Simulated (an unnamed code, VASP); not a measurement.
## MgO in VASP and in the unnamed code

```
CELL_PARAMETERS angstrom
0.00000 2.07958 2.07958
2.07958 0.00000 2.07958
2.07958 2.07958 0.00000
ATOMIC_POSITIONS crystal
Mg 0.00000 0.00000 0.00000
O 0.50000 0.50000 0.50000
```

Alike in both runs: task single point; functional LDA; k mesh 10 × 10 × 10; occupations gaussian, width 0.01 eV; no spin polarisation.

|  | VASP | unnamed code |
| --- | --- | --- |
| version | VASP 6.6.1 | unnamed code |
| potentials or method | VASP PAW LDA potentials, release 64 (Mg_sv, O) | scalar-relativistic, plane waves, PAW |
| plane-wave cutoff (eV) | 840 | 420 |
| valence electrons in the cell | 16 | 16 |

VASP gave:

```
gap on the k mesh at the Fermi level (eV) : 5.05
least direct gap on the mesh (eV)         : 5.05
pressure (GPa)                            : 0.6
```

Q: Estimate the unnamed code's values.

A: gap on the k mesh at the Fermi level (eV): 5.03; least direct gap on the mesh (eV): 5.03; pressure (GPa): 0.0.

LDA's correlation is that of Perdew and Zunger in VASP and of Perdew and Wang (1992) in the unnamed code.

Cost of the runs:

- unnamed code: 2.2 s of wall time on 4 threads of an AMD EPYC (Zen 3), started by `dft run input.yaml --threads 4 --pin off --max-ram 8192MiB --backend cpu --events-out ev --progress --plain --runs-dir out`.

Each run was timed once on a host shared with other jobs, which can slow it. A time includes anything else that the run computed. The unnamed code was a development build. These times show the scale of the cost.
